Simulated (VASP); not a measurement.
# Mg15CO16 (a cell with a defect) in VASP: further runs

Runs on Mg15CO16 (a cell with a defect). Level: PBE. Tasks: single point.

Everything below comes from runs of VASP 6.6.1. Logs are shortened: lines on timing, memory, paths and dates and some standing lists are left out, and cuts for length are marked.

## 1. The cell of the first run

The cell holds a defect, 32 atoms: a = 7.369 Å, b = 7.369 Å, c = 7.369 Å, α = 109.47°, β = 109.47°, γ = 109.47°.

## 2. Single point, PBE

Contents of INCAR:

```
  PREC = Accurate
  ENCUT = 520
  EDIFF = 1E-6
  ISMEAR = -1
  SIGMA = 0.01
  LREAL = Auto
  LASPH = True
  NELM = 120
  ALGO = Normal
  ISIF = 2
  LWAVE = False
  LCHARG = False
  GGA = PE
  NBANDS = 87
  NELECT = 128.0
  GGA_COMPAT = False
```

Contents of KPOINTS:

```
Automatic mesh
0
Gamma
  1 1 1
  0.25 0.25 0.25
```

Contents of POSCAR:

```
Mg15CO16
1.0
   -4.2543812303      4.2543812303      4.2543812303
    4.2543812303     -4.2543812303      4.2543812303
    4.2543812303      4.2543812303     -4.2543812303
Mg C O
15 1 16
Direct
    0.0172559075      0.0088068039     -0.0069189242
    0.0083979040      0.2357406444      0.7453347999
   -0.0038223984      0.4987992897      0.5032846598
   -0.0153262893      0.7638618746      0.2497301155
    0.2500706910     -0.0067953886      0.7444686458
    0.2739003457      0.2654532166      0.5063753310
    0.2497349491      0.7523511599     -0.0038261605
    0.5032898207      0.0059066632      0.5032838553
    0.4913701482      0.2571652693      0.2497311469
    0.4830754512      0.4746330387     -0.0069091408
    0.5127938483      0.7401335494      0.7541233729
    0.7503914175     -0.0018588242      0.2497306948
    0.7426204758      0.2452424024     -0.0038271240
    0.7553334167      0.4984650864      0.7549937913
    0.7397151147      0.7312733534      0.5063677419
    0.1938220535      0.5547197533      0.2497273146
   -0.0096608917     -0.0038529037      0.4876838449
    0.0922184729      0.3516123133      0.2497253532
    0.0248715540      0.5210207812      0.0470849978
    0.0068706987      0.7416593912      0.7497313365
    0.2506550481      0.0035071551      0.2497297128
    0.2485684937      0.2196319973     -0.0306046279
    0.2503080695      0.4982194574      0.7497272512
    0.2275149322      0.7236622058      0.4523692358
    0.5119529140     -0.0086378115      0.0045170148
    0.5068698834      0.2416585394      0.7497279098
    0.5289034220      0.4999645329      0.5300637781
    0.3969249813      0.6563318311      0.2497253371
    0.7503088901     -0.0017787362      0.7497288810
    0.7571660889      0.2365768165      0.4949428312
    0.7450218065      0.4978744423      0.2497289463
    0.7523846718      0.7581925471      0.0117766371
```

Potentials or basis: VASP PAW PBE potentials, release 64 (Mg, C, O).

The run is started by

```bash
$ cat potpaw_PBE.64/Mg/POTCAR potpaw_PBE.64/C/POTCAR potpaw_PBE.64/O/POTCAR > POTCAR
$ mpirun -np 1 vasp_std > vasp.out
```

OUTCAR:

```text
PREC = Accurate
   ENCUT = 520
   EDIFF = 1E-6
   ISMEAR = -1
   LREAL = Auto
   LASPH = True
   NELM = 120
   ISIF = 2
   GGA = PE
   NELECT = 128.0

 ion  position               nearest neighbor table
   1  0.017  0.009  0.993-  22 1.99  21 2.11  29 2.13  20 2.13  32 2.28  18 2.33   9 2.86   2 2.86
                             5 2.90  15 2.94   7 2.94   4 3.03  11 3.04  14 3.07  13 3.08   6 3.09
   2  0.008  0.236  0.745-  17 2.04  22 2.05  23 2.13  29 2.13  30 2.14  19 2.43  10 2.86   1 2.86
                             5 2.91  12 2.98   6 3.04  15 3.04   8 3.04   3 3.04  14 3.10   7 3.11
   3  0.996  0.499  0.503-  20 2.04  30 2.10  23 2.13  31 2.14  24 2.18  18 2.28  16 2.78  15 2.94
                            14 2.96   7 2.97   5 2.98  12 3.01   9 3.04   2 3.04  13 3.05   6 3.08
   4  0.985  0.764  0.250-  32 1.98  17 1.98  24 2.09  19 2.09  21 2.16  31 2.16  16 2.52  12 2.82
                            14 2.98   5 2.98   6 3.03   1 3.03  15 3.03  10 3.03   8 3.12   3 3.12
   5  0.250  0.993  0.744-  22 1.93  26 2.13  20 2.13  17 2.21  25 2.23  24 2.30   1 2.90  10 2.90
                             2 2.91  13 2.96   7 2.96   8 2.98   3 2.98   4 2.98   9 3.04   6 3.07
   6  0.274  0.265  0.506-  27 1.99  21 2.11  23 2.13  26 2.13  17 2.28  18 2.33   9 2.86  11 2.86
                            14 2.90  10 2.94   8 2.94   4 3.03   2 3.04   5 3.07   3 3.08   1 3.09
   7  0.250  0.752  0.996-  20 2.04  25 2.10  23 2.13  21 2.14  19 2.18  28 2.28  16 2.78   1 2.94
                             5 2.96   3 2.97  14 2.98  12 3.01   9 3.04  11 3.04   8 3.05  10 3.08
   8  0.503  0.006  0.503-  26 2.04  30 2.10  29 2.13  21 2.14  24 2.18  28 2.28  16 2.78   6 2.94
                            14 2.96  13 2.97   5 2.98  12 3.01   9 3.04   2 3.04   7 3.05  15 3.08
   9  0.491  0.257  0.250-  27 2.09  22 2.09  31 2.10  21 2.10  30 2.27  25 2.27  15 2.86  10 2.86
[... 17 lines left out ...]
  19  0.025  0.521  0.047-  16 1.47   4 2.09   7 2.18  13 2.18  14 2.30   2 2.43
  20  0.007  0.742  0.750-   3 2.04   7 2.04  14 2.13   5 2.13   1 2.13  15 2.13
  21  0.251  0.004  0.250-   9 2.10   6 2.11   1 2.11   8 2.14   7 2.14   4 2.16
  22  0.249  0.220  0.969-   5 1.93  10 1.99   1 1.99   2 2.05   9 2.09
  23  0.250  0.498  0.750-   2 2.13  11 2.13   6 2.13  10 2.13   7 2.13   3 2.13
  24  0.228  0.724  0.452-  16 1.47   4 2.09   8 2.18   3 2.18   5 2.30  11 2.43
  25  0.512  0.991  0.005-  12 2.03   7 2.10  13 2.10  11 2.14   5 2.23   9 2.27
  26  0.507  0.242  0.750-  13 2.04   8 2.04   5 2.13  14 2.13   6 2.13  10 2.13
  27  0.529  0.500  0.530-  14 1.93  15 1.99   6 1.99  11 2.05   9 2.09
  28  0.397  0.656  0.250-  16 1.43   7 2.28   8 2.28  10 2.33  15 2.33
  29  0.750  0.998  0.750-  11 2.13   2 2.13   1 2.13  15 2.13   8 2.13  13 2.13
  30  0.757  0.237  0.495-  12 2.03   8 2.10   3 2.10   2 2.14  14 2.23   9 2.27
  31  0.745  0.498  0.250-   9 2.10  10 2.11  15 2.11   3 2.14  13 2.14   4 2.16
  32  0.752  0.758  0.012-   4 1.98  12 2.04  11 2.04  14 2.21   1 2.28  10 2.28

  LATTYP: Found a body centered cubic cell.
 ALAT       =     8.5087624606

  Lattice vectors:

 A1 = (  -4.2543812303,   4.2543812303,   4.2543812303)
 A2 = (   4.2543812303,  -4.2543812303,   4.2543812303)
 A3 = (   4.2543812303,   4.2543812303,  -4.2543812303)

[... 180 lines left out ...]
   EFERMI_NEDOS =   21; number of points for ismear=-14 and -15
   IALGO  =     38    algorithm
   IMIX   =      4    mixing-type and parameters
     AMIX     =   0.40;   BMIX     =  1.00
     AMIX_MAG =   1.60;   BMIX_MAG =  1.00
  volume/ion in A,a.u.               =       9.63        64.96
  Fermi-wavevector in a.u.,A,eV,Ry     =   1.221673  2.308628 20.306500  1.492486
  Thomas-Fermi vector in A             =   2.356847
   LORBIT       =      0    0 simple, 1 ext, 2 COOP (PROOUT), +10 PAW based schemes
   GGA     = PE    functional components
   LHFCALC =     F    Hartree Fock is set to
   AEXX    =    0.0000 exact exchange contribution
   IVDW    =     0    specifies the selected vdW correction
   LEPSILON=     F    determine dielectric tensor
   LRPA    =     F    only Hartree local field effects (RPA)
 non-spin polarized calculation
  energy-cutoff  :      520.00
  volume of cell :      308.01
 maximum number of plane-waves:      8280
 NGX is ok and might be reduce to    54

 number of electron     128.0000000 magnetization

 Free energy of the ion-electron system (eV)
  ---------------------------------------------------
  ext. energy  EPLUGINS =         0.00000000
  ---------------------------------------------------
  free energy    TOTEN  =      -199.34833765 eV

  energy without entropy =     -199.34833765  energy(sigma->0) =     -199.34833765

 E-fermi :   3.4481     XC(G=0): -10.7684

 val. band max:        3.1529626761   @ k =   0.2500   0.2500   0.2500
 cond. band min:       7.9194138561   @ k =   0.2500   0.2500   0.2500
 fundamental gap:      4.7664511800
 Fermi energy:         3.4481128724

 k-point     1 :       0.2500    0.2500    0.2500
  band No.  band energies     occupation
      1     -18.3117      2.00000
      2     -15.2838      2.00000
      3     -15.1775      2.00000
      4     -14.4717      2.00000
      5     -13.4335      2.00000
      6     -13.4287      2.00000
[... 68 lines left out ...]
     75      12.0188      0.00000
     76      12.0973      0.00000
 [bands above 76 left out]

------------------------ aborting loop because EDIFF is reached ----------------------------------------

  FORCE on cell =-STRESS in cart. coord.  units (eV):
  Direction    XX          YY          ZZ          XY          YZ          ZX
  --------------------------------------------------------------------------------------
  -------------------------------------------------------------------------------------
  Total      -10.5179145    -10.5179145    -21.8101354     -3.3678576     -0.0041901      0.0041901
  in kB      -54.7105420    -54.7105420   -113.4487567    -17.5184266     -0.0217952      0.0217952
  external PRESSURE =     -74.2899469 kB  Pullay stress =       0.0000000 kB

 VOLUME and BASIS-vectors are now :
 -----------------------------------------------------------------------------
  energy-cutoff  :      520.00
  volume of cell :      308.01
      direct lattice vectors                 reciprocal lattice vectors
    -4.254381230  4.254381230  4.254381230     0.000000000  0.117525904  0.117525904
     4.254381230 -4.254381230  4.254381230     0.117525904  0.000000000  0.117525904
     4.254381230  4.254381230 -4.254381230     0.117525904  0.117525904  0.000000000

 POSITION                                       TOTAL-FORCE (eV/Angst)
 -----------------------------------------------------------------------------------
      4.18900      4.26089     -4.11406        -0.020578      0.001315      0.005435
      4.13814      2.20374     -2.13228        -0.014582      0.007424     -0.000084
      0.02513      4.25720      4.21904         0.014830      0.000472     -0.005089
      0.12303      2.00186      6.37649         0.003946     -0.003946     -0.000096
      6.32883      0.00568      2.12211         0.008446     -0.001280     -0.000391
      2.11838      2.19025      0.14030        -0.001315      0.020578      0.005435
[... 24 lines left out ...]
      0.01098      2.11390      4.22531        -0.009444      0.009444      0.013464
      0.07481      0.02539      6.37647        -0.000262      0.002096      0.001524
 -----------------------------------------------------------------------------------
    total drift:                               -0.096353     -0.112203      0.016220

  FREE ENERGIE OF THE ION-ELECTRON SYSTEM (eV)
  ---------------------------------------------------
  free  energy   TOTEN  =      -199.3483376520 eV

  energy  without entropy=     -199.3483376520  energy(sigma->0) =     -199.34833765
```

OSZICAR:

```text
N       E                     dE             d eps       ncg     rms          rms(c)
DAV:   1     0.703574977725E+03    0.70357E+03   -0.63485E+04   174   0.135E+03
DAV:   2    -0.164194114292E+03   -0.86777E+03   -0.84006E+03   205   0.296E+02
DAV:   3    -0.222742194573E+03   -0.58548E+02   -0.58138E+02   212   0.802E+01
DAV:   4    -0.223380889757E+03   -0.63870E+00   -0.63693E+00   212   0.900E+00
DAV:   5    -0.223390822990E+03   -0.99332E-02   -0.99239E-02   204   0.100E+00    0.283E+01
DAV:   6    -0.199770932777E+03    0.23620E+02   -0.97753E+01   204   0.330E+01    0.916E+00
DAV:   7    -0.199616457721E+03    0.15448E+00   -0.41347E+00   204   0.736E+00    0.592E+00
DAV:   8    -0.199381304926E+03    0.23515E+00   -0.85063E-01   212   0.390E+00    0.133E+00
DAV:   9    -0.199346257060E+03    0.35048E-01   -0.93099E-02   220   0.165E+00    0.579E-01
DAV:  10    -0.199348707338E+03   -0.24503E-02   -0.93967E-02   212   0.110E+00    0.335E-01
DAV:  11    -0.199348061901E+03    0.64544E-03   -0.84331E-03   204   0.366E-01    0.106E-01
DAV:  12    -0.199348300187E+03   -0.23829E-03   -0.13021E-03   204   0.135E-01    0.380E-02
DAV:  13    -0.199348336404E+03   -0.36217E-04   -0.10555E-04   220   0.508E-02    0.128E-02
DAV:  14    -0.199348338874E+03   -0.24706E-05   -0.49379E-05   220   0.278E-02    0.108E-02
DAV:  15    -0.199348337556E+03    0.13187E-05   -0.80848E-06   204   0.137E-02    0.353E-03
DAV:  16    -0.199348337652E+03   -0.96428E-07   -0.35994E-06   180   0.741E-03
   1 F= -.19934834E+03 E0= -.19934834E+03  d E =-.926936E-13
```

Run time: 3.2 min. Hardware: 1 thread of Intel Xeon 8481C, shared host; peak memory 0.41 GiB.

Results:

* Free energy: -199.3483 eV
* Largest force: 0.161 eV/Å

Forces on the atoms (eV/Å):
```
Mg  -0.021  0.001  0.005
Mg  -0.015  0.007  0.000
Mg   0.015  0.000 -0.005
Mg   0.004 -0.004  0.000
Mg   0.008 -0.001  0.000
Mg  -0.001  0.021  0.005
Mg   0.000 -0.015  0.004
Mg   0.015  0.000  0.004
Mg   0.003 -0.003 -0.001
Mg  -0.020  0.001 -0.005
Mg  -0.007  0.015  0.000
Mg  -0.005  0.005  0.000
Mg   0.000 -0.015 -0.005
Mg   0.001 -0.008  0.000
Mg  -0.001  0.020 -0.005
C   -0.024  0.024 -0.002
O   -0.002  0.000  0.002
O   -0.030  0.030 -0.155
O   -0.029 -0.140  0.001
O   -0.005  0.004 -0.001
O   -0.010  0.010 -0.015
O    0.022 -0.004  0.000
O    0.007 -0.007  0.001
O    0.140  0.029  0.001
O   -0.007  0.002  0.001
O   -0.004  0.005 -0.001
O    0.004 -0.022  0.000
O   -0.031  0.031  0.155
O    0.007 -0.007  0.001
O   -0.002  0.007  0.001
O   -0.009  0.009  0.013
O    0.000  0.002  0.002
```

Caveat: the k points lie up to 1.04 Å⁻¹ apart, too coarse for converged energies, forces and pressures; the cell carries a net charge on a neutralising background, which shifts energy and pressure; the cell is charged against a uniform background, so pressure and absolute levels hang on convention.

(Part 1 of 2 ends here.)
